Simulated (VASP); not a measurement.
A run of VASP 6.6.1 is set up as follows.

INCAR

```
SYSTEM = Ga3Se
ALGO = Normal
EDIFF = 1E-6
ENCUT = 500
GGA = PE
GGA_COMPAT = .False.
ISIF = 2
ISMEAR = -1
IVDW = 12
LASPH = .True.
LCHARG = .False.
LREAL = .False.
LWAVE = .False.
NBANDS = 30
NELM = 120
PREC = Accurate
SIGMA = 0.1
```

Contents of KPOINTS:

```
k-points
0
Gamma
  4 4 4
  0 0 0
```

Contents of POSCAR:

```
Ga3Se
1.0
    4.3340623905      0.0021763606      0.0006189649
    0.0021763606      4.4726107040     -0.0006688815
    0.0006189649     -0.0006688815      4.3706512051
Ga Se
3 1
Direct
    0.0008500000      0.5021400000      0.4971400000
    0.5029800000      0.0005700000      0.5061300000
    0.5008500000      0.4974000000      0.0063700000
    0.9934600000      0.0000500000      0.9935300000
```

Potentials or basis: VASP PAW PBE potentials, release 64 (Ga_d, Se).

Launch:

```console
$ cat potpaw_PBE.64/Ga_d/POTCAR potpaw_PBE.64/Se/POTCAR > POTCAR
$ mpirun -np 1 vasp_std > vasp.out
```

**Question.** Predict the dispersion energy per atom.

**Answer.** -0.301 eV.

**Question.** Predict the pressure.

**Answer.** -1.4 GPa.

Forces on the atoms (eV/Å):
```
Ga   0.029  0.000  0.018
Ga  -0.029 -0.006 -0.009
Ga  -0.023  0.008 -0.017
Se   0.023 -0.002  0.008
```

Caveat: the k points lie up to 0.36 Å⁻¹ apart; pairwise dispersion overbinds metals, which lowers pressure and volume.

The PBE+D3(BJ) single point behind this (4 atoms in its input) took 29 s of wall time on one MPI rank of Intel Xeon 6975P-C (Granite Rapids). The host was shared with other jobs.
